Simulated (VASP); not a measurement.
# VMo2Se4 (C2/m) in VASP: a series of runs

VMo2Se4 is run at these levels: r2SCAN; tasks: single point.

All numbers are computed with VASP 6.6.1; they aren't measurements. Logs are shortened: lines on timing, memory, paths and dates and some standing lists are left out, and cuts for length are marked.

## 1. The cell of the first run

It takes space group C2/m (No. 12, monoclinic). The conventional cell has a = 13.330 Å, b = 3.363 Å, c = 6.183 Å, α = 90.00°, β = 114.68°, γ = 90.00°. Within 4.1 Å of Se (site symmetry m) lie 2 V at 2.50 Å and 4 Mo at 2.65 to 4.05 Å and 12 Se at 3.36 to 3.81 Å. Within 3.6 Å of Se (site symmetry m) lie 3 Mo at 2.48 to 2.49 Å and 1 V at 2.54 Å and 9 Se at 3.15 to 3.58 Å. Within 3.4 Å of V (site symmetry 2/m) lie 6 Se at 2.50 to 2.54 Å and 2 Mo at 3.14 Å and 2 V at 3.36 Å. Mo (site symmetry m) has 6 Se at 2.48 to 2.72 Å and 4 Mo at 2.95 to 3.36 Å and 1 V at 3.14 Å within 3.4 Å.

## 2. Single point, r2SCAN

Input file POSCAR:

```
VMo2Se4
1.0
    0.0000000000      3.3630230000      0.0000000000
    6.1825170000      0.0000000000      0.0000000000
   -2.7834010000      1.6815120000     -6.0562270000
Se V Mo
4 1 2
Direct
    0.3675000000      0.9726000000      0.2650000000
    0.6325000000      0.0274000000      0.7350000000
    0.8938000000      0.4493000000      0.2124000000
    0.1062000000      0.5507000000      0.7876000000
    0.0000000000      0.0000000000      0.0000000000
    0.2561000000      0.6904000000      0.4878000000
    0.7439000000      0.3096000000      0.5122000000
```

Input file INCAR.step1:

```
SYSTEM = VMo2Se4
  ALGO = Normal
  EDIFF = 1E-4
  ENCUT = 520
  GGA = PE
  ISMEAR = -1
  LASPH = .True.
  LCHARG = .False.
  LREAL = .False.
  LWAVE = .True.
  NBANDS = 42
  NELM = 100
  PREC = Accurate
  SIGMA = 0.1
```

Input file INCAR.step2:

```
SYSTEM = VMo2Se4
  ALGO = Normal
  EDIFF = 1E-7
  ENCUT = 520
  ISIF = 2
  ISMEAR = -1
  ISTART = 1
  LASPH = .True.
  LCHARG = .False.
  LMIXTAU = .True.
  LREAL = .False.
  LWAVE = .False.
  METAGGA = R2SCAN
  NBANDS = 42
  NELM = 100
  PREC = Accurate
  SIGMA = 0.1
```

Input file KPOINTS:

```
k-points
0
Gamma
  6 3 6
  0 0 0
```

Potentials or basis: VASP PAW PBE potentials, release 64 (Se, V_sv, Mo_sv).

Launch:

```console
> cat potpaw_PBE.64/Se/POTCAR potpaw_PBE.64/V_sv/POTCAR potpaw_PBE.64/Mo_sv/POTCAR > POTCAR
> cp INCAR.step1 INCAR
> mpirun -np 1 vasp_std > vasp.out
> cp INCAR.step2 INCAR
> mpirun -np 1 vasp_std > vasp.out
```

OUTCAR:

```text
SYSTEM = VMo2Se4
   EDIFF = 1E-7
   ENCUT = 520
   ISIF = 2
   ISMEAR = -1
   ISTART = 1
   LASPH = .True.
   LREAL = .False.
   METAGGA = R2SCAN
   NELM = 100
   PREC = Accurate

 ion  position               nearest neighbor table
   1  0.367  0.973  0.265-   5 2.50   5 2.50   7 2.65   7 2.65   6 2.72
   2  0.633  0.027  0.735-   5 2.50   5 2.50   6 2.65   6 2.65   7 2.72
   3  0.894  0.449  0.212-   6 2.48   6 2.48   7 2.49   5 2.54
   4  0.106  0.551  0.788-   7 2.48   7 2.48   6 2.49   5 2.54
   5  0.000  0.000  0.000-   2 2.50   1 2.50   2 2.50   1 2.50   4 2.54   3 2.54   6 3.14   7 3.14

   6  0.256  0.690  0.488-   3 2.48   3 2.48   4 2.49   2 2.65   2 2.65   1 2.72   7 2.95   7 2.95
                             5 3.14
   7  0.744  0.310  0.512-   4 2.48   4 2.48   3 2.49   1 2.65   1 2.65   2 2.72   6 2.95   6 2.95
                             5 3.14

  LATTYP: Found a base centered monoclinic cell.
 ALAT       =    13.3304473447
 B/A-ratio  =     0.2522813311
 C/A-ratio  =     0.4637891618
 COS(beta)  =    -0.4176005393

  Lattice vectors:

 A1 = (  -2.7834010000,  -1.6815110000,  -6.0562270000)
 A2 = (  -2.7834010000,   1.6815120000,  -6.0562270000)
 A3 = (   6.1825170000,   0.0000000000,   0.0000000000)

Analysis of symmetry for initial positions (statically):
=====================================================================
 Subroutine PRICEL returns:
 Original cell was already a primitive cell.

 Routine SETGRP: Setting up the symmetry group for a
 base centered monoclinic supercell.

 Subroutine GETGRP returns: Found  4 space group operations
 (whereof  4 operations were pure point group operations)
 out of a pool of  4 trial point group operations.

The static configuration has the point symmetry C_2h.

Analysis of symmetry for dynamics (positions and initial velocities):
=====================================================================
 Subroutine PRICEL returns:
 Original cell was already a primitive cell.

 Routine SETGRP: Setting up the symmetry group for a
 base centered monoclinic supercell.

 Subroutine GETGRP returns: Found  4 space group operations
 (whereof  4 operations were pure point group operations)
 out of a pool of  4 trial point group operations.

The dynamic configuration has the point symmetry C_2h.

 Subroutine INISYM returns: Found  4 space group operations
 (whereof  4 operations are pure point group operations),
[... 107 lines left out ...]
   LREAL  =      F    real-space projection
   EDIFFG = 0.1E-05   stopping-criterion for IOM
   NSW    =      0    number of steps for IOM
   IBRION =     -1    ionic relax: 0-MD 1-quasi-New 2-CG
   NFREE  =      0    steps in history (QN), initial steepest desc. (CG)
   ISIF   =      2    stress and relaxation
   ISYM   =      2    0-nonsym 1-usesym 2-fastsym
   POTIM  = 0.5000    time-step for ionic-motion
   TEBEG  =    0.0;   TEEND  =   0.0 temperature during run
   PSTRESS=    0.0 pullay stress
   NELECT =      65.0000    total number of electrons
   NUPDOWN=      -1.0000    fix difference up-down
   EMIN   =  10.00;   EMAX   =-10.00  energy-range for DOS
   EFERMI =   0.00;   METHOD = LEGACY
   ISMEAR =    -1;   SIGMA  =   0.10  broadening in eV -4-tet -1-fermi 0-gaus
   EFERMI_NEDOS =   21; number of points for ismear=-14 and -15
   IALGO  =     38    algorithm
   IMIX   =      4    mixing-type and parameters
     AMIX     =   0.40;   BMIX     =  1.00
     AMIX_MAG =   1.60;   BMIX_MAG =  1.00
  volume/ion in A,a.u.               =      17.99       121.39
  Fermi-wavevector in a.u.,A,eV,Ry     =   1.313248  2.481679 23.464895  1.724621
  Thomas-Fermi vector in A             =   2.443584
   LORBIT       =      0    0 simple, 1 ext, 2 COOP (PROOUT), +10 PAW based schemes
   METAGGA = R2SCAN    functional components
   LHFCALC =     F    Hartree Fock is set to
   AEXX    =    0.0000 exact exchange contribution
   IVDW    =     0    specifies the selected vdW correction
   LEPSILON=     F    determine dielectric tensor
   LRPA    =     F    only Hartree local field effects (RPA)
 non-spin polarized calculation
  energy-cutoff  :      520.00
  volume of cell :      125.92
 maximum number of plane-waves:      3403
 NGX is ok and might be reduce to    28

 number of electron      64.9999999 magnetization

 Free energy of the ion-electron system (eV)
  ---------------------------------------------------
  ext. energy  EPLUGINS =         0.00000000
  ---------------------------------------------------
  free energy    TOTEN  =      -127.40810028 eV

  energy without entropy =     -127.22843376  energy(sigma->0) =     -127.31826702

 E-fermi :   8.2357     XC(G=0): -12.0153

 val. band max:        8.2331763768   @ k =  -0.1667   0.3333   0.0000
 cond. band min:       8.2524325315   @ k =   0.5000   0.0000   0.0000
 fundamental gap:      0.0192561547
 Fermi energy:         8.2357155353

 k-point     1 :       0.0000    0.0000    0.0000
  band No.  band energies     occupation
      1     -58.8807      2.00000
      2     -55.1848      2.00000
      3     -55.1315      2.00000
      4     -31.7256      2.00000
      5     -31.6597      2.00000
      6     -31.5596      2.00000
[... 1069 lines left out ...]
     41      11.1003      0.00000
     42      11.4900      0.00000

 [... further k-points ...]

------------------------ aborting loop because EDIFF is reached ----------------------------------------

  FORCE on cell =-STRESS in cart. coord.  units (eV):
  Direction    XX          YY          ZZ          XY          YZ          ZX
  --------------------------------------------------------------------------------------
  -------------------------------------------------------------------------------------
  Total        1.4741194      0.3553551      3.6794309      0.0000001     -0.0000003     -0.6103905
  in kB       18.7562472      4.5214308     46.8159601      0.0000006     -0.0000039     -7.7664236
  external PRESSURE =      23.3645460 kB  Pullay stress =       0.0000000 kB

 VOLUME and BASIS-vectors are now :
 -----------------------------------------------------------------------------
  energy-cutoff  :      520.00
  volume of cell :      125.92
      direct lattice vectors                 reciprocal lattice vectors
     0.000000000  3.363023000  0.000000000     0.000000000  0.297351520  0.082559678
     6.182517000  0.000000000  0.000000000     0.161746421  0.000000000 -0.074337562
    -2.783401000  1.681512000 -6.056227000     0.000000000  0.000000000 -0.165119306

 POSITION                                       TOTAL-FORCE (eV/Angst)
 -----------------------------------------------------------------------------------
      5.27551      1.68151     -1.60490        -0.531319      0.000000     -0.194113
     -1.87640      3.36302     -4.45133         0.531319     -0.000000      0.194113
      2.18661      3.36302     -1.28634        -0.324418     -0.000000      0.601334
      1.21251      1.68151     -4.76988         0.324418      0.000000     -0.601334
      0.00000      0.00000      0.00000        -0.000000     -0.000000      0.000000
      2.91067      1.68151     -2.95423        -0.839714      0.000000     -0.109675
      0.48845      3.36302     -3.10200         0.839714     -0.000000      0.109675
 -----------------------------------------------------------------------------------
    total drift:                               -0.000000      0.000000     -0.000000

  FREE ENERGIE OF THE ION-ELECTRON SYSTEM (eV)
  ---------------------------------------------------
  free  energy   TOTEN  =      -127.4081002821 eV

  energy  without entropy=     -127.2284337616  energy(sigma->0) =     -127.31826702
```

OSZICAR.step1:

```text
N       E                     dE             d eps       ncg     rms          rms(c)
DAV:   1     0.667546160480E+03    0.66755E+03   -0.34361E+04  3032   0.150E+03
DAV:   2    -0.714701693795E+01   -0.67469E+03   -0.64905E+03  3138   0.429E+02
DAV:   3    -0.501549387862E+02   -0.43008E+02   -0.41375E+02  3626   0.987E+01
DAV:   4    -0.513531373129E+02   -0.11982E+01   -0.11760E+01  3480   0.147E+01
DAV:   5    -0.513739912671E+02   -0.20854E-01   -0.20800E-01  3592   0.198E+00    0.289E+01
DAV:   6    -0.581348719831E+02   -0.67609E+01   -0.48536E+01  3752   0.357E+01    0.359E+01
DAV:   7    -0.499695126000E+02    0.81654E+01   -0.51095E+01  3886   0.549E+01    0.155E+01
DAV:   8    -0.486152154952E+02    0.13543E+01   -0.97982E+00  3266   0.112E+01    0.763E+00
DAV:   9    -0.481799713811E+02    0.43524E+00   -0.10468E+00  3396   0.582E+00    0.248E+00
DAV:  10    -0.481365881507E+02    0.43383E-01   -0.22146E-01  3656   0.238E+00    0.101E+00
DAV:  11    -0.481353923312E+02    0.11958E-02   -0.28827E-02  3232   0.100E+00    0.359E-01
DAV:  12    -0.481346473972E+02    0.74493E-03   -0.68159E-03  3202   0.475E-01    0.223E-01
DAV:  13    -0.481347079678E+02   -0.60571E-04   -0.31761E-04  3010   0.943E-02
   1 F= -.48134708E+02 E0= -.48037276E+02  d E =-.194864E+00
```

Wall time 7.5 min (1 thread of AMD EPYC 9R45 (Zen 5), shared host); peak memory 0.36 GiB.

What came out:

```
Free energy            : -127.4081 eV
Pressure               : 2.3 GPa
Largest force          : 0.847 eV/Å
Band gap on the k mesh : zero (an odd number of electrons rules out a gap without spin polarisation)
```

Forces in eV/Å, atoms in the order of the input:
```
Se  -0.531  0.000 -0.194
Se   0.531  0.000  0.194
Se  -0.324  0.000  0.601
Se   0.324  0.000 -0.601
V    0.000  0.000  0.000
Mo  -0.840  0.000 -0.110
Mo   0.840  0.000  0.110
```

Stress tensor (GPa, compression positive):
```
 1.88  0.00 -0.78
 0.00  0.45  0.00
-0.78  0.00  4.68
```

Caveat: the PAW data sets were made with another functional, which shifts forces and pressure a little; an odd number of electrons without spin polarisation forces a metal; a magnetic or distorted state may lie lower; the run has no spin polarisation.

[end of part 1 of 2]

The gap in the log of VASP goes by the Fermi energy; the results here count the filled bands.